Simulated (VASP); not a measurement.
A run of VASP 6.6.1:

Contents of POSCAR:

```
In3SbAs2
1.0
   -2.2356625347      6.7063526366      3.1569346041
    2.2356625347     -6.7063526366      3.1569346041
    2.2356625347      6.7063526366     -3.1569346041
As In Sb
2 3 1
Direct
    0.3324506013      0.0007186254      0.3317319759
    0.6689866495      0.0007186254      0.6682680241
    0.5645207638      0.7392722332      0.8252485307
    0.9140237025      0.7392722332      0.1747514693
    0.2720702195      0.7720702195      0.5000000000
   -0.0020519367     -0.0020519367      0.0000000000
```

Contents of INCAR.step1:

```
SYSTEM = In3SbAs2
PREC = Accurate
ENCUT = 520
ISMEAR = -1
SIGMA = 0.02
LREAL = .False.
LASPH = .True.
NELM = 80
NBANDS = 36
GGA = PE
ALGO = Normal
EDIFF = 1E-4
LWAVE = .True.
LCHARG = .False.
```

Contents of INCAR.step2:

```
SYSTEM = In3SbAs2
PREC = Accurate
ENCUT = 520
EDIFF = 1E-7
ISMEAR = -1
SIGMA = 0.02
LREAL = .False.
LASPH = .True.
NELM = 80
ALGO = Normal
ISIF = 2
LWAVE = .False.
LCHARG = .True.
METAGGA = R2SCAN
LMIXTAU = .True.
LELF = .True.
LVHAR = .True.
NBANDS = 36
ISTART = 1
```

Contents of KPOINTS:

```
regular mesh
0
Gamma
  6 6 6
  0 0 0
```

Potentials or basis: VASP PAW PBE potentials, release 64 (As, In_d, Sb).

Command:

```sh
$ cat potpaw_PBE.64/As/POTCAR potpaw_PBE.64/In_d/POTCAR potpaw_PBE.64/Sb/POTCAR > POTCAR
$ cp INCAR.step1 INCAR
$ mpirun -np 1 vasp_std > vasp.out
$ cp INCAR.step2 INCAR
$ mpirun -np 1 vasp_std > vasp.out
```

Hardware: 1 thread of Intel(R) Xeon(R) 6975P-C (Granite Rapids), on a shared host.

Question: How long does it take, and how much memory?

Answer: It took 28 min on 1 thread of Intel(R) Xeon(R) 6975P-C (Granite Rapids), on a shared host, peak memory 0.73 GiB. Counts: k points 46.
